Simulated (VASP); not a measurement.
A run of VASP 6.6.1:

File INCAR:

```
  PREC = Accurate
  ENCUT = 520
  EDIFF = 1E-7
  ISMEAR = 0
  SIGMA = 0.1
  LREAL = False
  LASPH = True
  NELM = 60
  ALGO = Fast
  ISIF = 2
  LWAVE = False
  LCHARG = False
  LDIPOL = True
  IDIPOL = 3
  DIPOL = 0.5 0.5 0.355
  GGA = PE
  IBRION = 2
  NSW = 36
  EDIFFG = -0.025
```

Contents of KPOINTS:

```
regular mesh
0
Gamma
  8 8 1
```

Contents of POSCAR:

```
W4S
1.0
    3.1836991688      0.0000000000      0.0000000000
    0.0000000000      3.1836991688      0.0000000000
    0.0000000000      0.0000000000     20.1425775749
W S
4 1
Selective dynamics
Direct
    0.5000000000      0.5000000000      0.1985843165  F F F
    0.0000000000      0.0000000000      0.2776134069  F F F
    0.5000000000      0.5000000000      0.3599451800  F F F
    0.0000000000      0.0000000000      0.4290700901  F F F
    0.3750000000      0.3750000000      0.5075108951  F F T
```

Potentials or basis: VASP PAW PBE potentials, release 64 (W_sv, S).

Command:

```bash
$ cat potpaw_PBE.64/W_sv/POTCAR potpaw_PBE.64/S/POTCAR > POTCAR
$ mpirun -np 1 vasp_std > vasp.out
```

Hardware: 1 thread of Oxide Virtual Turin-like Processor, with other jobs on the host.

Estimate the wall time of this run.

Run time: 14 min on 1 thread of Oxide Virtual Turin-like Processor, on a shared host, peak memory 0.33 GiB. Counts: scf iterations 63, k points 21, ion steps 3.
